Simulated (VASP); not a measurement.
Write the native input for VASP 6.6.1 that does the following.

```
Task                   : single point
Functional             : LDA
Potentials or basis    : VASP PAW LDA potentials, release 64 (Ta_pv, F)
Cutoff                 : 520 eV
k mesh                 : 5 × 5 × 1
Occupations            : gaussian, width 0.1 eV
Spin                   : collinear spin
Starting moments       : [0.0, 0.0, 0.0, 0.0, 0.0, 0.0, 0.0, 0.0, 0.0, 0.0, 0.0, 0.0, 1.0] μB
Dipole correction      : yes
Further INCAR settings : ALGO = Normal; EDIFF = 1e-06; NBANDS = 86; NELMDL = -8
```

The structure of Ta12F lies in POSCAR:

```
Ta12F
1.0
    5.6341016702      0.0000000000      0.0000000000
   -1.8780338901      5.3118819959      0.0000000000
    0.0000000000      0.0000000000     21.4444204585
Ta F
12 1
Direct
    0.2500000000      0.2500000000      0.1865287060
    0.2500000000      0.7500000000      0.1865287060
    0.7500000000      0.2500000000      0.1865287060
    0.7500000000      0.7500000000      0.1865287060
    0.0000000000      0.0000000000      0.2901575821
    0.0000000000      0.5000000000      0.2901575821
    0.5000000000      0.0000000000      0.2901575821
    0.5000000000      0.5000000000      0.2901575821
    0.2500000000      0.2500000000      0.3937817054
    0.2500000000      0.7500000000      0.3937817054
    0.7500000000      0.2500000000      0.3937817054
    0.7500000000      0.7500000000      0.3937817054
    0.3333333333      0.3333333333      0.5490668531
```

The input as run:

INCAR

```
SYSTEM = Ta12F
PREC = Accurate ; ENCUT = 520
EDIFF = 1E-6 ; ISMEAR = 0
SIGMA = 0.1 ; LREAL = .FALSE.
LASPH = .TRUE. ; NELM = 200
ALGO = Normal ; ISIF = 2
LWAVE = .FALSE. ; LCHARG = .FALSE.
ISPIN = 2 ; MAGMOM = 0 0 0 0 0 0 0 0 0 0 0 0 1
LORBIT = 11 ; LMAXMIX = 4
LDIPOL = .TRUE. ; IDIPOL = 3
DIPOL = 0.5 0.5 0.310 ; NBANDS = 86
GGA_COMPAT = .FALSE. ; NELMDL = -8
KPAR = 4
```

KPOINTS

```
regular mesh
0
G
  5 5 1
  0 0 0
```

Potentials or basis: VASP PAW LDA potentials, release 64 (Ta_pv, F).

The run is started by

```console
$ cat potpaw_LDA.64/Ta_pv/POTCAR potpaw_LDA.64/F/POTCAR > POTCAR
$ mpirun -np 4 vasp_std > vasp.out
```

It gave:

- Largest force: 1.804 eV/Å
- Net moment: 0.00 μB per cell
- Valence electrons inside the program's atomic spheres: Ta 8.96, 9.09, 8.93, 8.95 (each value once); F 5.88

Run time: 24 min on 4 MPI ranks on Oxide Virtual Turin-like Processor, with other jobs on the host, peak memory 1 GiB a rank.
